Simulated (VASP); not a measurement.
# AlCo in VASP: a series of runs

AlCo is run at these levels: LDA; tasks: single point.

All numbers are computed with VASP 6.6.1; they aren't measurements. Logs are shortened: lines on timing, memory, paths and dates and some standing lists are left out, and cuts for length are marked.

## (1) The cell of the first run

The typed cell holds 2 atoms: a = 3.962 Å, b = 3.962 Å, c = 2.798 Å, α = 44.92°, β = 135.08°, γ = 120.00°.

## (2) Single point, LDA

INCAR reads:

```
  ALGO = Fast
  EDIFF = 1E-6
  ENCUT = 520
  GGA = CA
  ISIF = 2
  ISMEAR = 0
  ISYM = 0
  LASPH = True
  LCHARG = False
  LREAL = False
  LWAVE = False
  NBANDS = 13
  NELM = 100
  PREC = Accurate
  SIGMA = 0.1
```

KPOINTS reads:

```
k-points
0
Gamma
  9 9 21
```

POSCAR reads:

```
AlCo
1.0
    3.9621891105      0.0000000054     -0.0002730018
   -1.9810945505      3.4313564270      0.0002730018
   -1.9812053097      1.1438494189      1.6110227072
Al Co
1 1
Direct
    0.0000000000      0.0000000000      0.0000000000
    0.5000000000      0.5000000000      0.5000000000
```

Potentials or basis: VASP PAW LDA potentials, release 64 (Al, Co).

Command:

```
> cat potpaw_LDA.64/Al/POTCAR potpaw_LDA.64/Co/POTCAR > POTCAR
> mpirun -np 1 vasp_std > vasp.out
```

OUTCAR:

```text
EDIFF = 1E-6
   ENCUT = 520
   GGA = CA
   ISIF = 2
   ISMEAR = 0
   ISYM = 0
   LASPH = True
   LREAL = False
   NELM = 100
   PREC = Accurate

 ion  position               nearest neighbor table
   1  0.000  0.000  0.000-   2 2.42   2 2.43   2 2.43   2 2.43   2 2.43   2 2.43   2 2.43
   2  0.500  0.500  0.500-   1 2.42   1 2.43   1 2.43   1 2.43   1 2.43   1 2.43   1 2.43

IMPORTANT INFORMATION: All symmetrisations will be switched off!
NOSYMM: (Re-)initialisation of all symmetry stuff for point group C_1.

----------------------------------------------------------------------------------------

                                     Primitive cell

  volume of cell :      21.9005

  direct lattice vectors                    reciprocal lattice vectors
     3.962189111  0.000000005 -0.000273002     0.252399991  0.145706738  0.206942853
    -1.981094550  3.431356427  0.000273002    -0.000014259  0.291438173 -0.206942853
    -1.981205310  1.143849419  1.611022707     0.000042774 -0.000024695  0.620793852

  length of vectors
     3.962189120  3.962189120  2.798027901     0.357437481  0.357437481  0.620793854

  position of ions in fractional coordinates (direct lattice)
     0.000000000  0.000000000  0.000000000
     0.500000000  0.500000000  0.500000000

  ion indices of the primitive-cell ions
   primitive index   ion index
                 1           1
                 2           2

----------------------------------------------------------------------------------------

 KPOINTS: k-points

Automatic generation of k-mesh.
 Grid dimensions read from file:
 generate k-points for:    9    9   21

 Generating k-lattice:

  Cartesian coordinates                     Fractional coordinates (reciprocal lattice)
     0.028044443  0.016189638  0.022993650     0.111111111  0.000000000  0.000000000
    -0.000001584  0.032382019 -0.022993650     0.000000000  0.111111111  0.000000000
     0.000002037 -0.000001176  0.029561612     0.000000000 -0.000000000  0.047619048

  Length of vectors
     0.039715276  0.039715276  0.029561612

  Shift w.r.t. Gamma in fractional coordinates (k-lattice)
     0.000000000  0.000000000  0.000000000

 Subroutine IBZKPT returns following result:
 ===========================================

 Found    851 irreducible k-points:

 Following reciprocal coordinates:
            Coordinates               Weight
  0.000000  0.000000  0.000000      1.000000
  0.111111  0.000000  0.000000      2.000000
  0.000000  0.111111  0.000000      2.000000
  0.222222  0.000000  0.000000      2.000000
  0.000000  0.222222  0.000000      2.000000
  0.333333  0.000000  0.000000      2.000000
[... 16 lines left out ...]
 -0.111111  0.111111  0.000000      2.000000
  0.222222  0.222222  0.000000      2.000000
 [... further k-points ...]
   k-points           NKPTS =    851   k-points in BZ     NKDIM =    851   number of bands    NBANDS=     13
   number of dos      NEDOS =    301   number of ions     NIONS =      2
   total plane-waves  NPLWV =  21600
   dimension x,y,z NGX =    30 NGY =   30 NGZ =   24
   dimension x,y,z NGXF=    60 NGYF=   60 NGZF=   48
   ions per type =               1   1
   NGX,Y,Z   is equivalent  to a cutoff of  12.59, 12.59, 14.26 a.u.
   NGXF,Y,Z  is equivalent  to a cutoff of  25.17, 25.17, 28.52 a.u.
 SYSTEM =  unknown system
   PREC   = accura    normal or accurate (medium, high low for compatibility)
   ISTART =      0    job   : 0-new  1-cont  2-samecut
   ICHARG =      2    charge: 1-file 2-atom 10-const
   ISPIN  =      1    spin polarized calculation?
   LNONCOLLINEAR =      F non collinear calculations
   LSORBIT =      F    spin-orbit coupling
   LASPH  =      T    aspherical Exc in radial PAW
   ENCUT  =  520.0 eV  38.22 Ry    6.18 a.u.   7.37  7.37  5.20*2*pi/ulx,y,z
   NELM   =    100;   NELMIN=  2; NELMDL= -5     # of ELM steps
   EDIFF  = 0.1E-05   stopping-criterion for ELM
   LREAL  =      F    real-space projection
   EDIFFG = 0.1E-04   stopping-criterion for IOM
   NSW    =      0    number of steps for IOM
   IBRION =     -1    ionic relax: 0-MD 1-quasi-New 2-CG
   NFREE  =      0    steps in history (QN), initial steepest desc. (CG)
   ISIF   =      2    stress and relaxation
   ISYM   =      0    0-nonsym 1-usesym 2-fastsym
   POTIM  = 0.5000    time-step for ionic-motion
   TEBEG  =    0.0;   TEEND  =   0.0 temperature during run
   PSTRESS=    0.0 pullay stress
   NELECT =      12.0000    total number of electrons
   NUPDOWN=      -1.0000    fix difference up-down
   EMIN   =  10.00;   EMAX   =-10.00  energy-range for DOS
   EFERMI =   0.00;   METHOD = LEGACY
   ISMEAR =     0;   SIGMA  =   0.10  broadening in eV -4-tet -1-fermi 0-gaus
   EFERMI_NEDOS =   21; number of points for ismear=-14 and -15
   IALGO  =     68    algorithm
   IMIX   =      4    mixing-type and parameters
     AMIX     =   0.40;   BMIX     =  1.00
     AMIX_MAG =   1.60;   BMIX_MAG =  1.00
  volume/ion in A,a.u.               =      10.95        73.90
  Fermi-wavevector in a.u.,A,eV,Ry     =   1.339627  2.531529 24.417039  1.794602
  Thomas-Fermi vector in A             =   2.468004
   LORBIT       =      0    0 simple, 1 ext, 2 COOP (PROOUT), +10 PAW based schemes
   GGA     = CA    functional components
   LHFCALC =     F    Hartree Fock is set to
   AEXX    =    0.0000 exact exchange contribution
   IVDW    =     0    specifies the selected vdW correction
   LEPSILON=     F    determine dielectric tensor
   LRPA    =     F    only Hartree local field effects (RPA)
 non-spin polarized calculation
 RMM-DIIS sequential band-by-band and
 Gauss-broadening in eV      SIGMA  =   0.10
  energy-cutoff  :      520.00
  volume of cell :       21.90
 maximum number of plane-waves:       613
 NGX is ok and might be reduce to    30
   NGX = 15   NGY = 15   NGZ = 11

 number of electron      12.0000000 magnetization

 Free energy of the ion-electron system (eV)
  ---------------------------------------------------
  ext. energy  EPLUGINS =         0.00000000
  ---------------------------------------------------
  free energy    TOTEN  =       -13.71205604 eV

  energy without entropy =      -13.70907633  energy(sigma->0) =      -13.71056619

 E-fermi :  11.0674     XC(G=0): -12.7850

 val. band max:       11.0658470013   @ k =   0.1111   0.4444  -0.4762
 cond. band min:      11.1169475293   @ k =   0.1111   0.2222  -0.4762
 fundamental gap:      0.0511005280
 Fermi energy:        11.0673967732

 k-point     1 :       0.0000    0.0000    0.0000
  band No.  band energies     occupation
      1      -0.3291      2.00000
      2       7.8164      2.00000
      3       7.8176      2.00000
      4      10.1787      2.00000
      5      10.1908      2.00000
      6      10.1910      2.00000
      7      17.2692      0.00000
      8      17.2911      0.00000
      9      17.2939      0.00000
     10      20.1119      0.00000
     11      20.1127      0.00000
     12      27.1479      0.00000
     13      33.2428      0.00000

 k-point     2 :       0.1111    0.0000    0.0000
  band No.  band energies     occupation
      1      -0.0863      2.00000
      2       7.7944      2.00000
      3       7.8855      2.00000
      4      10.0503      2.00000
      5      10.0595      2.00000
      6      10.2018      2.00000
      7      15.4781      0.00000
      8      17.6121      0.00000
      9      17.6268      0.00000
     10      20.0664      0.00000
     11      21.7518      0.00000
     12      27.9128      0.00000
     13      31.2097      0.00000

 k-point     3 :       0.0000    0.1111    0.0000
  band No.  band energies     occupation
      1      -0.0863      2.00000
      2       7.7944      2.00000
      3       7.8855      2.00000
      4      10.0503      2.00000
      5      10.0595      2.00000
      6      10.2018      2.00000
      7      15.4781      0.00000
      8      17.6121      0.00000
      9      17.6268      0.00000
     10      20.0664      0.00000
     11      21.7518      0.00000
     12      27.9128      0.00000
     13      31.2110      0.00000

 k-point     4 :       0.2222    0.0000    0.0000
  band No.  band energies     occupation
      1       0.6310      2.00000
      2       7.5583      2.00000
      3       8.0643      2.00000
      4       9.7463      2.00000
      5       9.7568      2.00000
      6      10.2383      2.00000
      7      13.1691      0.00000
      8      18.5325      0.00000
      9      18.5447      0.00000
     10      19.9375      0.00000
     11      23.5900      0.00000
     12      28.4821      0.00000
     13      28.4855      0.00000

 k-point     5 :       0.0000    0.2222    0.0000
  band No.  band energies     occupation
      1       0.6310      2.00000
      2       7.5583      2.00000
      3       8.0643      2.00000
      4       9.7463      2.00000
      5       9.7568      2.00000
      6      10.2383      2.00000
      7      13.1691      0.00000
      8      18.5325      0.00000
      9      18.5447      0.00000
     10      19.9375      0.00000
     11      23.5900      0.00000
     12      28.4821      0.00000
     13      28.4856      0.00000
[... 257 lines left out ...]
 k-point    22 :       0.1111   -0.2222    0.0000
  band No.  band energies     occupation
      1       0.8677      2.00000
      2       7.6509      2.00000
      3       8.0649      2.00000
      4       9.5807      2.00000
      5       9.7671      2.00000
      6      10.1205      2.00000
      7      13.3496      0.00000
      8      16.5789      0.00000
      9      18.8589      0.00000
     10      21.0313      0.00000
     11      24.6876      0.00000
     12      26.6352      0.00000
     13      28.6181      0.00000

 k-point    23 :      -0.1111    0.1111    0.0000
  band No.  band energies     occupation
      1       0.1559      2.00000
      2       7.8376      2.00000
      3       7.9005      2.00000
      4       9.9052      2.00000
      5      10.0394      2.00000
      6      10.1053      2.00000
      7      15.4301      0.00000
      8      16.1016      0.00000
      9      17.9495      0.00000
     10      20.8841      0.00000
     11      22.7328      0.00000
     12      28.5403      0.00000
     13      29.2184      0.00000

 k-point    24 :       0.2222    0.2222    0.0000
  band No.  band energies     occupation
      1       1.5475      2.00000
      2       7.8775      2.00000
      3       7.9356      2.00000
      4       9.2472      2.00000
      5       9.7700      2.00000
      6       9.8823      2.00000
      7      13.3046      0.00000
      8      14.9305      0.00000
      9      19.7264      0.00000
     10      21.1527      0.00000
     11      24.4075      0.00000
     12      26.9966      0.00000
     13      28.8570      0.00000

 [... further k-points ...]
[... 5 lines left out ...]
  --------------------------------------------------------------------------------------
  -------------------------------------------------------------------------------------
  Total       -0.1969314     -0.2066044     -0.0180822     -0.0083895     -0.0006051      0.0010318
  in kB      -14.4069445    -15.1145951     -1.3228393     -0.6137531     -0.0442711      0.0754846
  external PRESSURE =     -10.2814596 kB  Pullay stress =       0.0000000 kB

 VOLUME and BASIS-vectors are now :
 -----------------------------------------------------------------------------
  energy-cutoff  :      520.00
  volume of cell :       21.90
      direct lattice vectors                 reciprocal lattice vectors
     3.962189111  0.000000005 -0.000273002     0.252399991  0.145706738  0.206942853
    -1.981094550  3.431356427  0.000273002    -0.000014259  0.291438173 -0.206942853
    -1.981205310  1.143849419  1.611022707     0.000042774 -0.000024695  0.620793852

 POSITION                                       TOTAL-FORCE (eV/Angst)
 -----------------------------------------------------------------------------------
      0.00000      0.00000      0.00000        -0.000001      0.000001     -0.000000
     -0.00006      2.28760      0.80551         0.000001     -0.000001      0.000000
 -----------------------------------------------------------------------------------
    total drift:                                0.000001     -0.000002      0.000001

  FREE ENERGIE OF THE ION-ELECTRON SYSTEM (eV)
  ---------------------------------------------------
  free  energy   TOTEN  =       -13.7120560434 eV

  energy  without entropy=      -13.7090763289  energy(sigma->0) =      -13.71056619
```

It took 10 min on 1 thread of AMD EPYC 7R43 (Zen 3), shared host; peak memory 0.32 GiB.

What came out:

```yaml
Free_energy: -13.7121 eV
Pressure: -1.0 GPa
Band_gap_on_the_k_mesh: zero (bands 6 and 7 overlap by 2.49 eV)
```

Levels at points of the mesh, in eV from the Fermi level:
```tsv
k point	band 3	band 4	band 5	band 6	band 7	band 8	band 9	band 10
(0.00, 0.00, 0.00)	-3.25	-0.89	-0.88	-0.88	6.20	6.22	6.23	9.04
```

Caveat: the run has no spin polarisation.

## (3) Single point, LDA

This run uses another cell than the first one, of 10.93 Å³/atom.

INCAR reads:

```
SYSTEM = AlCo
PREC = Accurate
ENCUT = 520
EDIFF = 1E-6
ISMEAR = 0
SIGMA = 0.1
LREAL = .False.
LASPH = .True.
NELM = 80
ALGO = Fast
ISIF = 2
LWAVE = .False.
LCHARG = .True.
LELF = .True.
LVHAR = .True.
ISYM = 0
NBANDS = 13
```

KPOINTS reads:

```
Automatic mesh
0
Gamma
  9 9 21
  0 0 0
```

POSCAR reads:

```
AlCo
1.0
    3.9621891199      0.0000000000      0.0000000000
   -1.9810945599      3.4313564324      0.0000000000
   -1.9810945599      1.1437854775      1.6074490055
Al Co
1 1
Direct
    0.0000000000      0.0000000000      0.0000000000
    0.5000000000      0.5000000000      0.5000000000
```

Potentials or basis: VASP PAW LDA potentials, release 64 (Al, Co).

Command:

```
> cat potpaw_LDA.64/Al/POTCAR potpaw_LDA.64/Co/POTCAR > POTCAR
> mpirun -np 1 vasp_std > vasp.out
```

It took 12 min on 1 thread of AMD EPYC 7R43 (Zen 3), shared host; peak memory 0.32 GiB.

It converged, with:

```yaml
Free_energy: -13.7118 eV
Pressure: -0.6 GPa
Band_gap_on_the_k_mesh: zero (bands 6 and 7 overlap by 2.52 eV)
```

Stress tensor (GPa, compression positive):
```
-1.24 -0.06 -0.01
-0.06 -1.31  0.01
-0.01  0.01  0.76
```

Levels at points of the mesh, in eV from the Fermi level:
| k point | band 2 | band 3 | band 4 | band 5 | band 6 | band 7 | band 8 | band 9 | band 10 | band 11 |
| --- | --- | --- | --- | --- | --- | --- | --- | --- | --- | --- |
| (0.00, 0.00, 0.00) | -3.26 | -3.26 | -0.90 | -0.88 | -0.88 | 6.20 | 6.24 | 6.24 | 9.05 | 9.05 |

Caveat: the run has no spin polarisation. Spin polarisation is off, so any magnetic state and its effect on volume and gap are missing.
